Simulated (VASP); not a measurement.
Input of a VASP 6.6.1 run:

INCAR

```
PREC     = Accurate       # precision mode
ENCUT    = 520            # plane-wave cutoff, eV
EDIFF    = 1E-6           # SCF threshold, eV
ISMEAR   = 0              # smearing method
SIGMA    = 0.05           # smearing width, eV
LREAL    = False          # projectors in reciprocal space
LASPH    = True           # aspherical terms in the spheres
NELM     = 60             # most SCF steps
ALGO     = Normal         # electronic algorithm
ISIF     = 2              # what is computed and relaxed
LWAVE    = False          # write WAVECAR
LCHARG   = False          # write CHGCAR
LDIPOL   = True         
IDIPOL   = 3            
DIPOL    = 0.5 0.5 0.399
GGA      = PE             # functional
IVDW     = 12             # dispersion correction
NBANDS   = 35             # bands
```

KPOINTS

```
Automatic mesh
0
Gamma
  9 9 1
```

POSCAR

```
WSe2
1.0
    3.2854929709      0.0000000000      0.0000000000
   -1.6427464855      2.8453203767      0.0000000000
    0.0000000000      0.0000000000     24.2386466774
Se W
4 2
Direct
    0.3333333333      0.6666666667      0.1856539294
    0.3333333333      0.6666666667      0.3246601777
    0.5555555556      0.4444444444      0.4735958856
    0.5555555556      0.4444444444      0.6126021339
    0.6666666667      0.3333333333      0.2551570536
    0.2222222222      0.7777777778      0.5430990097
```

Potentials or basis: VASP PAW PBE potentials, release 64 (Se, W_sv).

The run is started by

```bash
$ cat potpaw_PBE.64/Se/POTCAR potpaw_PBE.64/W_sv/POTCAR > POTCAR
$ mpirun -np 1 vasp_std > vasp.out
```

**Question.** What does it give for the band gap on the k mesh?

**Answer.** 1.54 eV (least direct gap 1.65 eV).

**Question.** Predict the dispersion energy per atom.

**Answer.** -0.384 eV.

**Question.** Estimate the largest force.

**Answer.** 0.121 eV/Å.

Forces on the atoms (eV/Å):
```
Se   0.001 -0.001 -0.038
Se  -0.018  0.010  0.119
Se   0.018 -0.010 -0.119
Se  -0.001  0.001  0.038
W   -0.011  0.006  0.032
W    0.011 -0.006 -0.032
```

Caveat: the cell differs from its parent crystal (layers slid over each other); spin-orbit coupling is left out, which moves the levels of the heavy elements.

Time and hardware: a run of the PBE+D3(BJ) single point behind this (6 atoms in its input) needed 2.9 min (wall time) on one MPI rank of AMD EPYC 9R45 (Zen 5). The host was shared with other jobs, which can slow a run.
